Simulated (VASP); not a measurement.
A run of VASP 6.6.1 is set up as follows.

POSCAR

```
Mg2Sn
1.0
    0.0000000000      3.3808439150      3.3808439150
    3.3808439150      0.0000000000      3.3808439150
    3.3808439150      3.3808439150      0.0000000000
Mg Sn
2 1
Direct
    0.2500000000      0.2500000000      0.2500000000
    0.7500000000      0.7500000000      0.7500000000
    0.0000000000      0.0000000000      0.0000000000
```

INCAR.step1

```
PREC = Accurate
ENCUT = 660
ISMEAR = 0
SIGMA = 0.01
LREAL = F
LASPH = T
NELM = 120
GGA = PE
ALGO = Normal
EDIFF = 1E-5
LWAVE = T
LCHARG = F
GGA_COMPAT = F
IBRION = 2
ISIF = 3
EDIFFG = -0.005
NELMIN = 4
NSW = 100
```

INCAR.step2

```
PREC = Accurate
ENCUT = 660
EDIFF = 1E-7
ISMEAR = 0
SIGMA = 0.01
LREAL = F
LASPH = T
NELM = 120
ALGO = Normal
ISIF = 3
LWAVE = F
LCHARG = F
METAGGA = R2SCAN
LMIXTAU = T
IBRION = 2
NSW = 100
EDIFFG = -0.002
PSTRESS = 100.0
ISTART = 1
GGA_COMPAT = F
NELMIN = 4
```

The input KPOINTS:

```
regular mesh
0
Gamma
  12 12 12
```

Potentials or basis: VASP PAW PBE potentials, release 64 (Mg, Sn_d).

The run is started by

```console
$ cat potpaw_PBE.64/Mg/POTCAR potpaw_PBE.64/Sn_d/POTCAR > POTCAR
$ cp INCAR.step1 INCAR
$ mpirun -np 1 vasp_std > vasp.out
$ cp INCAR.step2 INCAR
$ mpirun -np 1 vasp_std > vasp.out
```

Estimate the relaxed cell.

a = 4.532 Å, b = 4.532 Å, c = 4.532 Å, α = 60.00°, β = 60.00°, γ = 60.00°.

What does it give for the space group after relaxing (to 0.1 Å)?

Fm-3m (No. 225).

Final structure:
```yaml
crystal:
  lattice:
    - [0.00000, 3.20443, 3.20443]
    - [3.20443, 0.00000, 3.20443]
    - [3.20443, 3.20443, 0.00000]
  atoms:
    - { symbol: Mg, position: [0.25000, 0.25000, 0.25000] }
    - { symbol: Mg, position: [0.75000, 0.75000, 0.75000] }
    - { symbol: Sn, position: [0.00000, 0.00000, 0.00000] }
```

Time and hardware: the r2SCAN cell relaxation behind this (3 atoms in its input) took 68 min of wall time on one MPI rank of virtual AMD Turin. The host was shared with other jobs.
